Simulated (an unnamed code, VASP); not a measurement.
# Two plane-wave programs on HfPdSe4

```xyz
6
Lattice="3.7553 0.0000 0.0000 -1.8776 3.2522 0.0000 0.0000 0.0000 13.4302" Properties=species:S:1:pos:R:3 pbc="T T T"
Hf    0.0000    0.0000    0.0000
Pd    0.0000    0.0000    6.7151
Se    1.8776    1.0841   11.8471
Se    1.8776    1.0841    5.4163
Se    0.0000    2.1681    8.0139
Se    0.0000    2.1681    1.5832
```

Alike in both runs: task single point; functional HSE06; k mesh 6 × 6 × 2; occupations gaussian, width 0.02 eV; no spin polarisation.

```csv
,VASP,unnamed code
version,VASP 6.6.1,unnamed code
potentials or method,"VASP PAW PBE potentials, release 64 (Hf_pv, Pd, Se)","scalar-relativistic, plane waves, PAW"
plane-wave cutoff (eV),520,420
valence electrons in the cell,44,108
```

|  | VASP | unnamed code | unnamed code less VASP |
| --- | --- | --- | --- |
| gap on the k mesh at the Fermi level (eV) | 1.14 | 1.15 | +0.008 |
| least direct gap on the mesh (eV) | 1.45 | 1.47 | +0.016 |
| pressure (GPa) | -2.4 | -1.9 | +0.51 |
| traceless stress, the component that is largest in VASP (GPa) | 0.26 | 0.22 | -0.044 |
| rms of the force components (eV/Å) | 0.173 | 0.143 | -0.0305 |

Atom by atom the forces differ by 0.048 eV/Å (rms over components). VASP's potentials hold 44 valence electrons a cell and the unnamed code's 108, so a difference there can come from the potentials and not from the codes. The unnamed code's warnings: stress exchange threshold loose, stress scf threshold loose.

Neither program's run includes spin-orbit coupling.

Run times:

|  | VASP | unnamed code |
| --- | --- | --- |
| wall time | not given | 15 min |
| run on | 4 cores (one MPI rank each) | 4 threads |
| processor | Intel Xeon Platinum 8488C (Sapphire Rapids) | Intel Xeon Platinum 8259CL (Skylake/Cascade Lake) |
| launch command | `mpirun -np 4 vasp_std > vasp.out` | `dft run input.yaml --threads 4 --pin off --max-ram 8192MiB --backend cpu --events-out ev --progress --plain --runs-dir out` |

Each time is that of a single run on a host shared with other jobs, which can slow it. A run may also have computed things that aren't shown. The unnamed code was a development build. These times show the scale of the cost.
